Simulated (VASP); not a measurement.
# Ca3SbAs (Pm-3m) in VASP: single point with LDA

Aim: the single point of Ca3SbAs with LDA.

Everything below comes from runs of VASP 6.6.1. Logs are shortened: lines on timing, memory, paths and dates and some standing lists are left out, and cuts for length are marked.

## (1) The cell of the first run

The structure is cubic, space group Pm-3m (No. 221). The conventional cell has a = 5.490 Å, b = 5.490 Å, c = 5.490 Å, α = 90.00°, β = 90.00°, γ = 90.00°. Within 3.6 Å of Ca (site symmetry 4/mmm) lie 2 As at 2.75 Å. Sb (site symmetry m-3m) has 12 Ca at 3.88 Å and 8 As at 4.75 Å within 5.1 Å. As (site symmetry m-3m) has 6 Ca at 2.75 Å within 3.6 Å.

## (2) Single point, LDA

File INCAR:

```
PREC     = Accurate       # precision mode
ENCUT    = 520            # plane-wave cutoff, eV
EDIFF    = 1E-6           # SCF threshold, eV
ISMEAR   = 0              # smearing method
SIGMA    = 0.03           # smearing width, eV
LREAL    = F              # projectors in reciprocal space
LASPH    = T              # aspherical terms in the spheres
NELM     = 60             # most SCF steps
ALGO     = Normal         # electronic algorithm
ISIF     = 2              # what is computed and relaxed
LWAVE    = F              # write WAVECAR
LCHARG   = F              # write CHGCAR
GGA      = CA             # functional
NBANDS   = 28             # bands
```

File KPOINTS:

```
Automatic mesh
0
Gamma
  6 6 6
```

File POSCAR:

```
Ca3SbAs
1.0
    5.4900000000      0.0000000000      0.0000000000
    0.0000000000      5.4900000000      0.0000000000
    0.0000000000      0.0000000000      5.4900000000
Ca Sb As
3 1 1
Direct
    0.0000000000      0.5000000000      0.5000000000
    0.5000000000      0.0000000000      0.5000000000
    0.5000000000      0.5000000000      0.0000000000
    0.0000000000      0.0000000000      0.0000000000
    0.5000000000      0.5000000000      0.5000000000
```

Potentials or basis: VASP PAW LDA potentials, release 64 (Ca_sv, Sb, As).

On the command line:

```sh
> cat potpaw_LDA.64/Ca_sv/POTCAR potpaw_LDA.64/Sb/POTCAR potpaw_LDA.64/As/POTCAR > POTCAR
> mpirun -np 1 vasp_std > vasp.out
```

OUTCAR:

```text
PREC = Accurate
   ENCUT = 520
   EDIFF = 1E-6
   ISMEAR = 0
   LREAL = F
   LASPH = T
   NELM = 60
   ISIF = 2
   GGA = CA

 ion  position               nearest neighbor table
   1  0.000  0.500  0.500-   5 2.75   5 2.75
   2  0.500  0.000  0.500-   5 2.75   5 2.75
   3  0.500  0.500  0.000-   5 2.75   5 2.75
   4  0.000  0.000  0.000-
   5  0.500  0.500  0.500-   1 2.75   2 2.75   3 2.75   3 2.75   2 2.75   1 2.75

  LATTYP: Found a simple cubic cell.
 ALAT       =     5.4900000000

  Lattice vectors:

 A1 = (   5.4900000000,   0.0000000000,   0.0000000000)
 A2 = (   0.0000000000,   5.4900000000,   0.0000000000)
 A3 = (   0.0000000000,   0.0000000000,   5.4900000000)

Analysis of symmetry for initial positions (statically):
=====================================================================
 Subroutine PRICEL returns:
 Original cell was already a primitive cell.

 Routine SETGRP: Setting up the symmetry group for a
 simple cubic supercell.

 Subroutine GETGRP returns: Found 48 space group operations
 (whereof 48 operations were pure point group operations)
 out of a pool of 48 trial point group operations.

The static configuration has the point symmetry O_h .

Analysis of symmetry for dynamics (positions and initial velocities):
=====================================================================
 Subroutine PRICEL returns:
 Original cell was already a primitive cell.

 Routine SETGRP: Setting up the symmetry group for a
 simple cubic supercell.

 Subroutine GETGRP returns: Found 48 space group operations
 (whereof 48 operations were pure point group operations)
 out of a pool of 48 trial point group operations.

The dynamic configuration has the point symmetry O_h .

 Subroutine INISYM returns: Found 48 space group operations
 (whereof 48 operations are pure point group operations),
 and found     1 'primitive' translations

----------------------------------------------------------------------------------------

                                     Primitive cell

  volume of cell :     165.4691

  direct lattice vectors                    reciprocal lattice vectors
     5.490000000  0.000000000  0.000000000     0.182149362  0.000000000  0.000000000
     0.000000000  5.490000000  0.000000000     0.000000000  0.182149362  0.000000000
     0.000000000  0.000000000  5.490000000     0.000000000  0.000000000  0.182149362

  length of vectors
     5.490000000  5.490000000  5.490000000     0.182149362  0.182149362  0.182149362

  position of ions in fractional coordinates (direct lattice)
     0.000000000  0.500000000  0.500000000
     0.500000000  0.000000000  0.500000000
     0.500000000  0.500000000  0.000000000
     0.000000000  0.000000000  0.000000000
     0.500000000  0.500000000  0.500000000

  ion indices of the primitive-cell ions
   primitive index   ion index
                 1           1
                 2           2
                 3           3
                 4           4
                 5           5

----------------------------------------------------------------------------------------

 KPOINTS: Automatic mesh

Automatic generation of k-mesh.
 Grid dimensions read from file:
 generate k-points for:    6    6    6

 Generating k-lattice:

  Cartesian coordinates                     Fractional coordinates (reciprocal lattice)
     0.030358227  0.000000000  0.000000000     0.166666667  0.000000000  0.000000000
     0.000000000  0.030358227  0.000000000     0.000000000  0.166666667  0.000000000
     0.000000000  0.000000000  0.030358227     0.000000000  0.000000000  0.166666667

  Length of vectors
     0.030358227  0.030358227  0.030358227

  Shift w.r.t. Gamma in fractional coordinates (k-lattice)
     0.000000000  0.000000000  0.000000000

 Subroutine IBZKPT returns following result:
 ===========================================

 Found     20 irreducible k-points:

 Following reciprocal coordinates:
            Coordinates               Weight
  0.000000  0.000000  0.000000      1.000000
  0.166667  0.000000  0.000000      6.000000
  0.333333  0.000000  0.000000      6.000000
  0.500000  0.000000  0.000000      3.000000
  0.166667  0.166667  0.000000     12.000000
  0.333333  0.166667  0.000000     24.000000
[... 12 lines left out ...]
  0.500000  0.500000  0.333333      6.000000
  0.500000  0.500000  0.500000      1.000000
   k-points           NKPTS =     20   k-points in BZ     NKDIM =     20   number of bands    NBANDS=     28
   number of dos      NEDOS =    301   number of ions     NIONS =      5
   total plane-waves  NPLWV =  74088
   dimension x,y,z NGX =    42 NGY =   42 NGZ =   42
   dimension x,y,z NGXF=    84 NGYF=   84 NGZF=   84
   ions per type =               3   1   1
   NGX,Y,Z   is equivalent  to a cutoff of  12.72, 12.72, 12.72 a.u.
   NGXF,Y,Z  is equivalent  to a cutoff of  25.44, 25.44, 25.44 a.u.
 SYSTEM =  unknown system
   PREC   = accura    normal or accurate (medium, high low for compatibility)
   ISTART =      0    job   : 0-new  1-cont  2-samecut
   ICHARG =      2    charge: 1-file 2-atom 10-const
   ISPIN  =      1    spin polarized calculation?
   LNONCOLLINEAR =      F non collinear calculations
   LSORBIT =      F    spin-orbit coupling
   LASPH  =      T    aspherical Exc in radial PAW
   ENCUT  =  520.0 eV  38.22 Ry    6.18 a.u.  10.21 10.21 10.21*2*pi/ulx,y,z
   NELM   =     60;   NELMIN=  2; NELMDL= -5     # of ELM steps
   EDIFF  = 0.1E-05   stopping-criterion for ELM
   LREAL  =      F    real-space projection
   EDIFFG = 0.1E-04   stopping-criterion for IOM
   NSW    =      0    number of steps for IOM
   IBRION =     -1    ionic relax: 0-MD 1-quasi-New 2-CG
   NFREE  =      0    steps in history (QN), initial steepest desc. (CG)
   ISIF   =      2    stress and relaxation
   ISYM   =      2    0-nonsym 1-usesym 2-fastsym
   POTIM  = 0.5000    time-step for ionic-motion
   TEBEG  =    0.0;   TEEND  =   0.0 temperature during run
   PSTRESS=    0.0 pullay stress
   NELECT =      40.0000    total number of electrons
   NUPDOWN=      -1.0000    fix difference up-down
   EMIN   =  10.00;   EMAX   =-10.00  energy-range for DOS
   EFERMI =   0.00;   METHOD = LEGACY
   ISMEAR =     0;   SIGMA  =   0.03  broadening in eV -4-tet -1-fermi 0-gaus
   EFERMI_NEDOS =   21; number of points for ismear=-14 and -15
   IALGO  =     38    algorithm
   IMIX   =      4    mixing-type and parameters
     AMIX     =   0.40;   BMIX     =  1.00
     AMIX_MAG =   1.60;   BMIX_MAG =  1.00
  volume/ion in A,a.u.               =      33.09       223.33
  Fermi-wavevector in a.u.,A,eV,Ry     =   1.019818  1.927176 14.150438  1.040028
  Thomas-Fermi vector in A             =   2.153353
   LORBIT       =      0    0 simple, 1 ext, 2 COOP (PROOUT), +10 PAW based schemes
   GGA     = CA    functional components
   LHFCALC =     F    Hartree Fock is set to
   AEXX    =    0.0000 exact exchange contribution
   IVDW    =     0    specifies the selected vdW correction
   LEPSILON=     F    determine dielectric tensor
   LRPA    =     F    only Hartree local field effects (RPA)
 non-spin polarized calculation
 Gauss-broadening in eV      SIGMA  =   0.03
  energy-cutoff  :      520.00
  volume of cell :      165.47
 maximum number of plane-waves:      4492
 NGX is ok and might be reduce to    42

 number of electron      40.0000005 magnetization

 Free energy of the ion-electron system (eV)
  ---------------------------------------------------
  ext. energy  EPLUGINS =         0.00000000
  ---------------------------------------------------
  free energy    TOTEN  =       -21.49583940 eV

  energy without entropy =      -21.49583940  energy(sigma->0) =      -21.49583940

 E-fermi :   3.0661     XC(G=0):  -8.6772

 val. band max:        2.9307329215   @ k =   0.0000   0.0000   0.0000
 cond. band min:       3.1906053809   @ k =   0.0000   0.0000   0.0000
 fundamental gap:      0.2598724594
 Fermi energy:         3.0661025594

 k-point     1 :       0.0000    0.0000    0.0000
  band No.  band energies     occupation
      1     -37.9949      2.00000
      2     -37.9760      2.00000
      3     -37.9760      2.00000
      4     -19.3730      2.00000
      5     -19.3730      2.00000
      6     -19.3730      2.00000
[... 20 lines left out ...]
     27       6.1774      0.00000
     28       6.1775      0.00000

 k-point     2 :       0.1667    0.0000    0.0000
  band No.  band energies     occupation
      1     -37.9938      2.00000
      2     -37.9771      2.00000
      3     -37.9760      2.00000
      4     -19.3685      2.00000
      5     -19.3685      2.00000
      6     -19.3668      2.00000
[... 20 lines left out ...]
     27       6.0511      0.00000
     28       6.3392      0.00000

 k-point     3 :       0.3333    0.0000    0.0000
  band No.  band energies     occupation
      1     -37.9909      2.00000
      2     -37.9800      2.00000
      3     -37.9760      2.00000
      4     -19.3576      2.00000
      5     -19.3576      2.00000
      6     -19.3499      2.00000
[... 20 lines left out ...]
     27       5.7851      0.00000
     28       6.3696      0.00000

 k-point     4 :       0.5000    0.0000    0.0000
  band No.  band energies     occupation
      1     -37.9886      2.00000
      2     -37.9824      2.00000
      3     -37.9760      2.00000
      4     -19.3502      2.00000
      5     -19.3502      2.00000
      6     -19.3356      2.00000
[... 454 lines left out ...]
     27       5.7317      0.00000
     28       6.3394      0.00000

 k-point    19 :       0.5000    0.5000    0.3333
  band No.  band energies     occupation
      1     -37.9823      2.00000
      2     -37.9823      2.00000
      3     -37.9823      2.00000
      4     -19.4334      2.00000
      5     -19.3713      2.00000
      6     -19.3650      2.00000
[... 20 lines left out ...]
     27       5.6109      0.00000
     28       6.4286      0.00000

 k-point    20 :       0.5000    0.5000    0.5000
  band No.  band energies     occupation
      1     -37.9823      2.00000
      2     -37.9823      2.00000
      3     -37.9823      2.00000
      4     -19.4478      2.00000
      5     -19.3712      2.00000
      6     -19.3712      2.00000
[... 20 lines left out ...]
     27       5.5195      0.00000
     28       6.5615      0.00000

------------------------ aborting loop because EDIFF is reached ----------------------------------------

  FORCE on cell =-STRESS in cart. coord.  units (eV):
  Direction    XX          YY          ZZ          XY          YZ          ZX
  --------------------------------------------------------------------------------------
  -------------------------------------------------------------------------------------
  Total       -2.7566766     -2.7566766     -2.7566766     -0.0000000     -0.0000000      0.0000000
  in kB      -26.6918928    -26.6918928    -26.6918928     -0.0000000     -0.0000000      0.0000000
  external PRESSURE =     -26.6918928 kB  Pullay stress =       0.0000000 kB

 VOLUME and BASIS-vectors are now :
 -----------------------------------------------------------------------------
  energy-cutoff  :      520.00
  volume of cell :      165.47
      direct lattice vectors                 reciprocal lattice vectors
     5.490000000  0.000000000  0.000000000     0.182149362  0.000000000  0.000000000
     0.000000000  5.490000000  0.000000000     0.000000000  0.182149362  0.000000000
     0.000000000  0.000000000  5.490000000     0.000000000  0.000000000  0.182149362

 POSITION                                       TOTAL-FORCE (eV/Angst)
 -----------------------------------------------------------------------------------
      0.00000      2.74500      2.74500         0.000000      0.000000      0.000000
      2.74500      0.00000      2.74500         0.000000      0.000000      0.000000
      2.74500      2.74500      0.00000         0.000000      0.000000      0.000000
      0.00000      0.00000      0.00000         0.000000      0.000000      0.000000
      2.74500      2.74500      2.74500         0.000000      0.000000      0.000000
 -----------------------------------------------------------------------------------
    total drift:                                0.000000     -0.000000      0.000000

  FREE ENERGIE OF THE ION-ELECTRON SYSTEM (eV)
  ---------------------------------------------------
  free  energy   TOTEN  =       -21.4958394029 eV

  energy  without entropy=      -21.4958394029  energy(sigma->0) =      -21.49583940
```

Run time: 2 min. Hardware: 1 thread of AMD EPYC 7R43 (Zen 3), shared host; peak memory 0.24 GiB.

What came out:

- Free energy: -21.4958 eV
- Pressure: -2.7 GPa
- Band gap on the k mesh: 0.26 eV

Caveat: semilocal functionals underestimate gaps, and a narrow one can read as zero; spin-orbit coupling is left out, which moves the levels of the heavy elements. A k mesh can miss the band edges.
